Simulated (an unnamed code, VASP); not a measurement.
Two plane-wave programs on Li4SiS4

```
Li Si S
1.0
    -3.80501    3.80501    2.56222
     3.80501   -3.80501    2.56222
     3.80501    3.80501   -2.56222
Li Si S
4 1 4
Direct
  0.19763 0.40695 0.60459
  0.59305 0.19763 0.79068
  0.40695 0.80237 0.20932
  0.80237 0.59305 0.39541
  0.00000 0.00000 0.00000
  0.74766 0.91886 0.66652
  0.08114 0.74766 0.82880
  0.91886 0.25234 0.17120
  0.25234 0.08114 0.33348
```

Change from the starting cell: species swapped into the Na4WO4 type (I4/m, No. 87).

Alike in both runs: task relaxation of cell and atoms; functional PBE; k mesh 4 × 4 × 4; occupations gaussian, width 0.1 eV; no spin polarisation.

|  | VASP | unnamed code |
| --- | --- | --- |
| version | VASP 6.6.1 | unnamed code |
| potentials or method | VASP PAW PBE potentials, release 64 (Li_sv, Si, S), cutoff 600 eV | scalar-relativistic, plane waves, PAW |
| valence electrons in the cell | 40 | 40 |

|  | VASP | unnamed code | unnamed code less VASP |
| --- | --- | --- | --- |
| gap on the k mesh at the Fermi level, each at its own relaxed structure (eV) | 1.45 | 1.47 | +0.018 |
| relaxed volume (Å³/atom) | 19.41 | 19.42 | +0.011 |
| relaxed cell length with the largest relative difference (Å) | 6.676 | 6.665 | -0.0114 |

Noted on VASP's run: the cutoff is short for stress, so the pressure is rough; the volume moved by over 15 %.

Run times:

|  | VASP | unnamed code |
| --- | --- | --- |
| wall time | not given | 43 s |
| run on | 1 core | 1 thread |
| processor | AMD EPYC 9R45 (Zen 5) | Arm Neoverse V1 |
| launch command | `mpirun -np 1 vasp_std > vasp.out` | `dft run input.yaml --threads 1 --pin off --max-ram 2560MiB --backend cpu --events-out ev --progress --plain --runs-dir out` |

Each run was timed once on a host shared with other jobs, which can slow it. The unnamed code's time covers its whole relaxation, of 9 steps. The unnamed code was a development build.
